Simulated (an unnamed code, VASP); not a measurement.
## TaN in VASP and in the unnamed code

POSCAR

```
TaN
1.0
    2.9182812851      0.0000000000      0.0000000000
   -1.4591406425      2.5273057282      0.0000000000
    0.0000000000      0.0000000000      2.8636504237
Ta N
1 1
Direct
    0.0000000000      0.0000000000      0.5000000000
    0.6666666667      0.3333333333      0.0000000000
```

File INCAR.step1:

```
ALGO     = Normal         # electronic algorithm
EDIFF    = 1E-5           # SCF threshold, eV
ENCUT    = 520            # plane-wave cutoff, eV
GGA      = PE             # functional
ISIF     = 2              # what is computed and relaxed
ISMEAR   = -1             # smearing method
LASPH    = T              # aspherical terms in the spheres
LCHARG   = F              # write CHGCAR
LREAL    = F              # projectors in reciprocal space
LWAVE    = T              # write WAVECAR
NBANDS   = 15             # bands
NELM     = 60             # most SCF steps
PREC     = Accurate       # precision mode
SIGMA    = 0.05           # smearing width, eV
```

Contents of INCAR.step2:

```
AEXX     = 0.25           # exact-exchange fraction
ALGO     = Normal         # electronic algorithm
EDIFF    = 1E-7           # SCF threshold, eV
ENCUT    = 520            # plane-wave cutoff, eV
GGA      = PE             # functional
ISIF     = 2              # what is computed and relaxed
ISMEAR   = -1             # smearing method
ISTART   = 1            
LASPH    = T              # aspherical terms in the spheres
LCHARG   = F              # write CHGCAR
LHFCALC  = T              # exact exchange
LREAL    = F              # projectors in reciprocal space
LWAVE    = F              # write WAVECAR
NBANDS   = 15             # bands
NELM     = 60             # most SCF steps
PREC     = Accurate       # precision mode
PRECFOCK = Normal       
SIGMA    = 0.05           # smearing width, eV
```

Contents of KPOINTS:

```
k-points
0
Gamma
  6 6 4
```

File input.yaml:

```yaml
crystal:
  lattice:
    - [2.9182812851, 0.0, 0.0]
    - [-1.4591406425, 2.5273057282, 0.0]
    - [0.0, 0.0, 2.8636504237]
  atoms:
    - { symbol: Ta, position: [0.0, 0.0, 0.5] }
    - { symbol: "N", position: [0.6666666667, 0.3333333333, 0.0] }
hamiltonian:
  xc: pbe0
  pseudopotentials: { kind: paw }
kpoints:
  mp_grid: { grid: [6, 6, 4] }
scf:
  occupations: { method: fermi_dirac, width: 0.05 }
output:
  forces: true
  stress: true
  eigenvalues: true
```

Alike in both runs: task single point; functional PBE0; k mesh 6 × 6 × 4; occupations fermi-dirac, width 0.05 eV; no spin polarisation.

```csv
,VASP,unnamed code
version,VASP 6.6.1,unnamed code
potentials or method,"VASP PAW PBE potentials, release 64 (Ta_pv, N)",unnamed-code PAW
plane-wave cutoff (eV),520,420
valence electrons in the cell,16,18
```

The unnamed code gave:

```
gap on the k mesh at the Fermi level (eV)                     : none
pressure (GPa)                                                : 4.6
traceless stress, the component that is largest in VASP (GPa) : 3.13
```

Q: Estimate VASP's values.

A: gap on the k mesh at the Fermi level (eV): none; pressure (GPa): 3.8; traceless stress, the component that is largest in VASP (GPa): 3.56.

A gap of «none» marks a metal or a gap that the smearing closes. The functional is the same, so the differences come from potentials, cutoffs and numerics. VASP's potentials hold 16 valence electrons a cell and the unnamed code's 18, so a difference there can come from the potentials and not from the codes.

The k mesh is coarse, so the values compare programs but aren't converged. Spin-orbit coupling is off throughout.

Cost of the runs:

- unnamed code: 9 s of wall time on 2 threads of an Intel Xeon Platinum 8488C (Sapphire Rapids), started by `dft run input.yaml --threads 2 --pin off --max-ram 5632MiB --backend cpu --events-out ev --progress --plain --runs-dir out`.

Each run was timed once on a shared host, so it is rough. A time includes anything else that the run computed. The unnamed code was a development build.
